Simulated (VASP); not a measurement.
## Sn3C5: relaxation of cell and atoms with PBE

Crystal: Sn3C5.

```xyz
8
Lattice="4.7257 0.0000 0.0000 0.0000 4.7257 0.0000 0.0000 0.0000 4.7257" Properties=species:S:1:pos:R:3 pbc="T T T"
Sn    2.3629    0.0000    2.3629
Sn    0.0000    2.3629    2.3629
Sn    2.3629    2.3629    0.0000
C     0.0000    0.0000    0.0000
C     0.9526    3.7731    3.7731
C     3.7731    0.9526    3.7731
C     3.7731    3.7731    0.9526
C     0.9526    0.9526    0.9526
```

* Program: VASP 6.6.1
* Task: relaxation of cell and atoms
* Functional: PBE
* Potentials or basis: VASP PAW PBE potentials, release 64 (Sn_d, C)
* Cutoff: 600 eV
* k mesh: 8 × 8 × 8
* Occupations: gaussian, width 0.1 eV
* Spin: no spin polarisation
* Dipole correction: no
* Further INCAR settings: ALGO = Normal; EDIFF = 1e-07; IBRION = 2; EDIFFG = -0.01; NSW = 100; ISIF = 3

The relaxed volume is 13.17 Å³/atom. The relaxed cell is a = 4.723 Å, b = 4.723 Å, c = 4.723 Å, α = 90.00°, β = 90.00°, γ = 90.00° and the space group after relaxing (to 0.1 Å) is P-43m (No. 215). The energy gained by relaxing is 0.0 meV/atom, the ionic steps are 2 and the pressure after relaxing is 0.1 GPa. The largest force after relaxing is 0.008 eV/Å and the band gap on the k mesh is zero (bands 31 and 32 overlap by 0.75 eV).

Forces on the atoms (eV/Å):
```
Sn   0.000  0.000  0.000
Sn   0.000  0.000  0.000
Sn   0.000  0.000  0.000
C    0.000  0.000  0.000
C    0.005 -0.005 -0.005
C   -0.005  0.005 -0.005
C   -0.005 -0.005  0.005
C    0.005  0.005  0.005
```

The path:
| step | energy change (eV) | largest force (eV/Å) | pressure (GPa) | volume (Å³) |
| --- | --- | --- | --- | --- |
| 1 | 0.0000 | 0.0344 | -0.15 | 105.54 |
| 2 | -0.0002 | 0.0080 | 0.12 | 105.35 |

Final structure:
```cif
data_structure
_symmetry_space_group_name_H-M 'P 1'
_symmetry_Int_Tables_number 1
_cell_length_a 4.7230
_cell_length_b 4.7230
_cell_length_c 4.7230
_cell_angle_alpha 90.000
_cell_angle_beta 90.000
_cell_angle_gamma 90.000
_cell_volume 105.35
loop_
_atom_site_label
_atom_site_type_symbol
_atom_site_fract_x
_atom_site_fract_y
_atom_site_fract_z
_atom_site_occupancy
Sn1 Sn 0.50000 0.00000 0.50000 1
Sn2 Sn 0.00000 0.50000 0.50000 1
Sn3 Sn 0.50000 0.50000 0.00000 1
C1 C 0.00000 0.00000 0.00000 1
C2 C 0.20178 0.79822 0.79822 1
C3 C 0.79822 0.20178 0.79822 1
C4 C 0.79822 0.79822 0.20178 1
C5 C 0.20178 0.20178 0.20178 1
```

Levels at points of the mesh, in eV from the Fermi level:
```
           k point  band 28  band 29  band 30  band 31  band 32  band 33  band 34  band 35
(0.00, 0.00, 0.00)    -2.57    -0.26    -0.26    -0.26     0.32     1.57     1.57     1.57
(0.50, 0.00, 0.00)    -2.55    -2.55    -0.97    -0.97     0.97     2.67     3.44     3.44
(0.50, 0.50, 0.00)    -2.03    -2.03    -1.45     0.19     0.95     1.84     4.18     4.49
(0.50, 0.50, 0.50)    -0.56    -0.56    -0.56    -0.56    -0.56     2.29     2.29     2.29
```

Run time: 7.5 min on 1 thread of Oxide Virtual Turin-like Processor, with other jobs on the host, peak memory 0.29 GiB.

Caveat: semilocal functionals underestimate gaps, and a narrow one can read as zero; spin-orbit coupling is left out, which moves the levels of the heavy elements.
